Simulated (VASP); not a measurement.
Write the native input for VASP 6.6.1 that does the following.

```yaml
Task: single point
Functional: LDA
Potentials_or_basis: VASP PAW LDA potentials, release 64 (Al, Rh_pv)
Cutoff: 500 eV
k_mesh: 7 × 7 × 7
Occupations: methfessel-paxton, width 0.1 eV
Spin: no spin polarisation
Dipole_correction: no
Further_INCAR_settings: ALGO = Normal; EDIFF = 1e-06; NBANDS = 16
```

The structure of AlRh lies in POSCAR:

```
AlRh
1.0
    2.9773200000      0.0000000000      0.0000000000
    0.0000000000      2.9773200000      0.0000000000
    0.0000000000      0.0000000000      2.9773200000
Al Rh
1 1
Direct
    0.0281400000      0.0348000000      0.9901693626
    0.5135800000      0.4083200000      0.4864700000
```

One way to write it, as run:

INCAR

```
SYSTEM = AlRh
ALGO     = Normal         ! electronic algorithm
EDIFF    = 1E-6           ! SCF threshold, eV
ENCUT    = 500            ! plane-wave cutoff, eV
GGA_COMPAT= .False.      
ISIF     = 2              ! what is computed and relaxed
ISMEAR   = 1              ! smearing method
LASPH    = .True.         ! aspherical terms in the spheres
LCHARG   = .False.        ! write CHGCAR
LREAL    = .False.        ! projectors in reciprocal space
LWAVE    = .False.        ! write WAVECAR
NBANDS   = 16             ! bands
NELM     = 120            ! most SCF steps
PREC     = Accurate       ! precision mode
SIGMA    = 0.1            ! smearing width, eV
```

KPOINTS

```
k-points
0
Gamma
  7 7 7
  0 0 0
```

Potentials or basis: VASP PAW LDA potentials, release 64 (Al, Rh_pv).

The run is started by

```sh
$ cat potpaw_LDA.64/Al/POTCAR potpaw_LDA.64/Rh_pv/POTCAR > POTCAR
$ mpirun -np 1 vasp_std > vasp.out
```

It gave:

| Property | Result |
| --- | --- |
| Pressure | 4.8 GPa |
| Largest force | 2.357 eV/Å |
| Band gap on the k mesh | zero (band 9 reaches 12.48 eV, above the bottom of band 10 at 11.20 eV) |

Caveat: forces of over 1 eV/Å act on the atoms, so gaps and moduli don't describe the material at rest.

Run time: 37 s on 1 thread of Intel Xeon 6975P-C, with other jobs on the host, peak memory 0.18 GiB.
